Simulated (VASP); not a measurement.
OsIBr: single point with PBE

OsIBr, a slab with vacuum:

```
Os Br I
1.0
     3.75332    0.00000    0.00000
    -1.87666    3.25047    0.00000
     0.00000    0.00000   30.91191
Os Br I
1 1 1
Direct
  0.33333 0.66667 0.28452
  0.66667 0.33333 0.34688
  0.66667 0.33333 0.24206
```

| Item | Value |
| --- | --- |
| Program | VASP 6.6.1 |
| Task | single point |
| Functional | PBE |
| Potentials or basis | VASP PAW PBE potentials, release 64 (Os, Br, I) |
| Cutoff | 520 eV |
| k mesh | 12 × 12 × 1 |
| Occupations | fermi-dirac, width 0.02 eV |
| Spin | no spin polarisation |
| Dipole correction | yes |
| Further INCAR settings | ALGO = Normal; EDIFF = 1e-07; NBANDS = 18 |

```yaml
Largest_force: 0.180 eV/Å
Band_gap_on_the_k_mesh: 0.59 eV (least direct gap 0.81 eV)
```

Forces in eV/Å, atoms in the order of the input:
```
Os   0.000  0.000  0.079
Br   0.000  0.000  0.101
I    0.000  0.000 -0.180
```

Levels at points of the mesh, in eV from the valence-band top:
| k point | band 8 | band 9 | band 10 | band 11 | band 12 | band 13 | band 14 | band 15 |
| --- | --- | --- | --- | --- | --- | --- | --- | --- |
| (0.00, 0.00, 0.00) | -2.79 | -1.10 | -0.57 | -0.57 | 1.35 | 1.35 | 1.94 | 3.02 |
| (0.50, 0.00, 0.00) | -2.87 | -1.94 | -0.71 | -0.64 | 0.59 | 1.25 | 2.28 | 4.73 |

It took 4.3 min on 1 thread of Oxide Virtual Turin-like Processor (shared host), peak memory 0.51 GiB.

Caveat: spin-orbit coupling is left out, which moves the levels of the heavy elements.
